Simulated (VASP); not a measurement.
# SrCl2 (P-3m1) in VASP: further runs, part 2 of 2

VASP 6.6.1. The steps go on from the part before.

## 3. Single point, PBE

Contents of INCAR:

```
SYSTEM = SrCl2
  PREC = Accurate
  ENCUT = 500
  EDIFF = 1E-6
  ISMEAR = -1
  SIGMA = 0.5
  LREAL = .False.
  LASPH = .True.
  NELM = 120
  ALGO = Normal
  ISIF = 2
  LWAVE = .False.
  LCHARG = .False.
  GGA = PE
  NBANDS = 19
  GGA_COMPAT = .False.
```

Contents of KPOINTS:

```
regular mesh
0
Gamma
  6 6 4
  0 0 0
```

Contents of POSCAR:

```
SrCl2
1.0
    4.4072489055      0.0000000000      0.0000000000
   -2.2036244528      3.8167895130      0.0000000000
    0.0000000000      0.0000000000      5.5960650195
Sr Cl
1 2
Direct
    0.0000000000      0.0000000000      0.0000000000
    0.3333333333      0.6666666667      0.2486950203
    0.6666666667      0.3333333333      0.7513049797
```

Potentials or basis: VASP PAW PBE potentials, release 64 (Sr_sv, Cl).

The run is started by

```sh
cat potpaw_PBE.64/Sr_sv/POTCAR potpaw_PBE.64/Cl/POTCAR > POTCAR
mpirun -np 1 vasp_std > vasp.out
```

OUTCAR:

```text
SYSTEM = SrCl2
   PREC = Accurate
   ENCUT = 500
   EDIFF = 1E-6
   ISMEAR = -1
   LREAL = .False.
   LASPH = .True.
   NELM = 120
   ISIF = 2
   GGA = PE

 ion  position               nearest neighbor table
   1  0.000  0.000  0.000-   2 2.90   3 2.90   3 2.90   2 2.90   3 2.90   2 2.90
   2  0.333  0.667  0.249-   1 2.90   1 2.90   1 2.90
   3  0.667  0.333  0.751-   1 2.90   1 2.90   1 2.90

  LATTYP: Found a hexagonal cell.
 ALAT       =     4.4072489055
 C/A-ratio  =     1.2697410878

  Lattice vectors:

 A1 = (   4.4072489055,   0.0000000000,   0.0000000000)
 A2 = (  -2.2036244528,   3.8167895130,   0.0000000000)
 A3 = (   0.0000000000,   0.0000000000,   5.5960650195)

Analysis of symmetry for initial positions (statically):
=====================================================================
 Subroutine PRICEL returns:
 Original cell was already a primitive cell.

 Routine SETGRP: Setting up the symmetry group for a
 hexagonal supercell.

 Subroutine GETGRP returns: Found 12 space group operations
 (whereof 12 operations were pure point group operations)
 out of a pool of 24 trial point group operations.

The static configuration has the point symmetry D_3d.

Analysis of symmetry for dynamics (positions and initial velocities):
=====================================================================
 Subroutine PRICEL returns:
 Original cell was already a primitive cell.

 Routine SETGRP: Setting up the symmetry group for a
 hexagonal supercell.

 Subroutine GETGRP returns: Found 12 space group operations
 (whereof 12 operations were pure point group operations)
 out of a pool of 24 trial point group operations.

The dynamic configuration has the point symmetry D_3d.

 Subroutine INISYM returns: Found 12 space group operations
 (whereof 12 operations are pure point group operations),
 and found     1 'primitive' translations

[... 112 lines left out ...]
   IALGO  =     38    algorithm
   IMIX   =      4    mixing-type and parameters
     AMIX     =   0.40;   BMIX     =  1.00
     AMIX_MAG =   1.60;   BMIX_MAG =  1.00
  volume/ion in A,a.u.               =      31.38       211.75
  Fermi-wavevector in a.u.,A,eV,Ry     =   1.038076  1.961679 14.661657  1.077601
  Thomas-Fermi vector in A             =   2.172543
   LORBIT       =      0    0 simple, 1 ext, 2 COOP (PROOUT), +10 PAW based schemes
   GGA     = PE    functional components
   LHFCALC =     F    Hartree Fock is set to
   AEXX    =    0.0000 exact exchange contribution
   IVDW    =     0    specifies the selected vdW correction
   LEPSILON=     F    determine dielectric tensor
   LRPA    =     F    only Hartree local field effects (RPA)
 non-spin polarized calculation
  energy-cutoff  :      500.00
  volume of cell :       94.13
 maximum number of plane-waves:      2406
   NGX = 17   NGY = 17   NGZ = 21

 number of electron      23.9999996 magnetization

 Free energy of the ion-electron system (eV)
  ---------------------------------------------------
  ext. energy  EPLUGINS =         0.00000000
  ---------------------------------------------------
  free energy    TOTEN  =       -12.60510619 eV

  energy without entropy =      -12.55743359  energy(sigma->0) =      -12.58126989

 E-fermi :   2.1867     XC(G=0):  -7.7983

 val. band max:       -0.7540437450   @ k =   0.0000   0.0000   0.0000
 cond. band min:       4.4080344156   @ k =   0.0000   0.0000   0.0000
 fundamental gap:      5.1620781605
 Fermi energy:         2.1867024854

 k-point     1 :       0.0000    0.0000    0.0000
  band No.  band energies     occupation
      1     -33.4092      2.00000
      2     -15.6804      2.00000
      3     -15.3843      2.00000
      4     -15.3843      2.00000
      5     -13.6806      2.00000
      6     -12.9688      2.00000
[... 505 lines left out ...]
      6     -13.1606      2.00000
[... 11 lines left out ...]
     18       8.0258      0.00002
     19       9.2948      0.00000

------------------------ aborting loop because EDIFF is reached ----------------------------------------

  FORCE on cell =-STRESS in cart. coord.  units (eV):
  Direction    XX          YY          ZZ          XY          YZ          ZX
  --------------------------------------------------------------------------------------
  -------------------------------------------------------------------------------------
  Total        0.7596256      0.7596256      0.7648748     -0.0000000      0.0000000      0.0000000
  in kB       12.9289013     12.9289013     13.0182431     -0.0000000      0.0000000      0.0000000
  external PRESSURE =      12.9586819 kB  Pullay stress =       0.0000000 kB

 VOLUME and BASIS-vectors are now :
 -----------------------------------------------------------------------------
  energy-cutoff  :      500.00
  volume of cell :       94.13
      direct lattice vectors                 reciprocal lattice vectors
     4.407248906  0.000000000  0.000000000     0.226898916  0.131000150  0.000000000
    -2.203624453  3.816789513  0.000000000     0.000000000  0.262000301  0.000000000
     0.000000000  0.000000000  5.596065020     0.000000000  0.000000000  0.178696994

 POSITION                                       TOTAL-FORCE (eV/Angst)
 -----------------------------------------------------------------------------------
      0.00000      0.00000      0.00000        -0.000000      0.000000      0.000000
     -0.00000      2.54453      1.39171        -0.000000      0.000000      0.028258
      2.20362      1.27226      4.20435         0.000000      0.000000     -0.028258
 -----------------------------------------------------------------------------------
    total drift:                                0.000000     -0.000000     -0.000000

  FREE ENERGIE OF THE ION-ELECTRON SYSTEM (eV)
  ---------------------------------------------------
  free  energy   TOTEN  =       -12.6051061910 eV

  energy  without entropy=      -12.5574335899  energy(sigma->0) =      -12.58126989
```

OSZICAR:

```text
N       E                     dE             d eps       ncg     rms          rms(c)
DAV:   1     0.142522100959E+03    0.14252E+03   -0.10927E+04   912   0.108E+03
DAV:   2    -0.321230410001E+01   -0.14573E+03   -0.14106E+03  1194   0.216E+02
DAV:   3    -0.126366601397E+02   -0.94244E+01   -0.93942E+01  1207   0.557E+01
DAV:   4    -0.129455660253E+02   -0.30891E+00   -0.30852E+00  1497   0.871E+00
DAV:   5    -0.129494781780E+02   -0.39122E-02   -0.39117E-02  1243   0.868E-01    0.156E+01
DAV:   6    -0.125859745531E+02    0.36350E+00   -0.77573E-01  1013   0.464E+00    0.981E+00
DAV:   7    -0.126021224500E+02   -0.16148E-01   -0.55750E-01  1201   0.418E+00    0.188E+00
DAV:   8    -0.126024892424E+02   -0.36679E-03   -0.72702E-02  1007   0.147E+00    0.594E-01
DAV:   9    -0.126034184986E+02   -0.92926E-03   -0.25992E-03  1179   0.317E-01    0.224E-01
DAV:  10    -0.126048275954E+02   -0.14091E-02   -0.99739E-04   990   0.185E-01    0.396E-02
DAV:  11    -0.126050343215E+02   -0.20673E-03   -0.11264E-04  1146   0.607E-02    0.275E-02
DAV:  12    -0.126050935147E+02   -0.59193E-04   -0.41065E-05  1014   0.371E-02    0.973E-03
DAV:  13    -0.126051055738E+02   -0.12059E-04   -0.12924E-05  1127   0.208E-02    0.454E-03
DAV:  14    -0.126051061910E+02   -0.61727E-06   -0.73539E-07  1013   0.500E-03
   1 F= -.12605106E+02 E0= -.12581270E+02  d E =-.476726E-01
```

Wall time 60 s (1 thread of Intel Xeon 8259CL, shared host); peak memory 0.21 GiB.

Results:

* Free energy: -12.6051 eV
* Pressure: 1.3 GPa
* Largest force: 0.028 eV/Å
* Band gap on the k mesh: 5.16 eV

Forces in eV/Å, atoms in the order of the input:
```
Sr   0.000  0.000  0.000
Cl   0.000  0.000  0.028
Cl   0.000  0.000 -0.028
```

Caveat: so wide a smearing shifts energies and pressures. A k mesh can miss the band edges.

## 4. Single point, PBE

Contents of INCAR:

```
  ALGO = Normal
  EDIFF = 1E-6
  ENCUT = 500
  GGA = PE
  GGA_COMPAT = F
  ISIF = 2
  ISMEAR = 1
  LASPH = T
  LCHARG = T
  LELF = T
  LREAL = F
  LVHAR = T
  LWAVE = F
  NBANDS = 19
  NELM = 120
  PREC = Accurate
  SIGMA = 0.2
```

Contents of KPOINTS:

```
k-points
0
Gamma
  6 6 4
```

POSCAR is that of step 3.

The run is started by

```sh
cat potpaw_PBE.64/Sr_sv/POTCAR potpaw_PBE.64/Cl/POTCAR > POTCAR
mpirun -np 1 vasp_std > vasp.out
```

It took 62 s on 1 thread of Intel Xeon 8259CL, shared host; peak memory 0.21 GiB.

It converged, with:

```
Free energy            : -12.5965 eV
Pressure               : 1.3 GPa
Largest force          : 0.026 eV/Å
Band gap on the k mesh : 5.16 eV
```

Forces on the atoms (eV/Å):
```
Sr   0.000  0.000  0.000
Cl   0.000  0.000  0.026
Cl   0.000  0.000 -0.026
```

Levels at points of the mesh, in eV from the valence-band top:
```
           k point  band 10  band 11  band 12  band 13  band 14  band 15
(0.00, 0.00, 0.00)    -0.45    -0.45     0.00     5.16     6.69     6.69
(0.50, 0.00, 0.00)    -0.96    -0.94    -0.80     5.47     7.00     8.10
(0.00, 0.00, 0.50)    -0.94    -0.62    -0.62     6.44     6.44     6.63
(0.50, 0.00, 0.50)    -0.75    -0.57    -0.29     6.14     7.54     7.83
```

A k mesh can miss the band edges.

## 5. The runs side by side

```tsv
k mesh	smearing	gap on the mesh (eV)	pressure (GPa)	largest force (eV/Å)
6 × 6 × 4, shifted	gaussian 0.01 eV	5.42	1.3	0.02
6 × 6 × 4	fermi-dirac 0.5 eV	5.16	1.3	0.03
6 × 6 × 4	methfessel-paxton 0.2 eV	5.16	1.3	0.03
```

Alike in all rows: task single point; level PBE; potentials or basis VASP PAW PBE potentials, release 64 (Sr_sv, Cl); no spin polarisation; cell as given; cutoff (eV) 500.

Caveats: a shifted mesh leaves out Γ, where band edges can lie (at least some runs); so wide a smearing shifts energies and pressures (at least some runs).

Absolute energies hang on the potentials; compare differences alone.

The gap in the log of VASP goes by the Fermi energy; the results here count the filled bands.